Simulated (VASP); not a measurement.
Sn, 2 atoms in the cell. The typed cell holds 2 atoms: a = 4.507 Å, b = 4.507 Å, c = 4.504 Å, α = 97.25°, β = 97.25°, γ = 138.32°. 

```yaml
Program: VASP 6.6.1
Task: single point
Functional: HSE06
Potentials_or_basis: VASP PAW PBE potentials, release 64 (Sn_d)
Cutoff: 520 eV
k_mesh: 6 × 6 × 4
Occupations: fermi-dirac, width 0.1 eV
Spin: no spin polarisation
Dipole_correction: no
Grid_for_exact_exchange_PRECFOCK: Normal
Further_INCAR_settings: ALGO = Normal; EDIFF = 1e-06; NBANDS = 21
Share_of_exact_exchange: 0.25
Screening_parameter: 0.2079 1/Å
```

Potentials or basis: VASP PAW PBE potentials, release 64 (Sn_d).

The run is started by

```console
$ cat potpaw_PBE.64/Sn_d/POTCAR > POTCAR
$ cp INCAR.step1 INCAR
$ mpirun -np 4 vasp_std > vasp.out
$ cp INCAR.step2 INCAR
$ mpirun -np 4 vasp_std > vasp.out
```

Hardware: 4 MPI ranks on Intel(R) Xeon(R) 6975P-C (Granite Rapids) (shared host).

Question: How long does it take, and how much memory?

Answer: It took 51 min on 4 MPI ranks on Intel(R) Xeon(R) 6975P-C (Granite Rapids), on a shared host, peak memory 0.35 GiB a rank. Counts: k points 47.
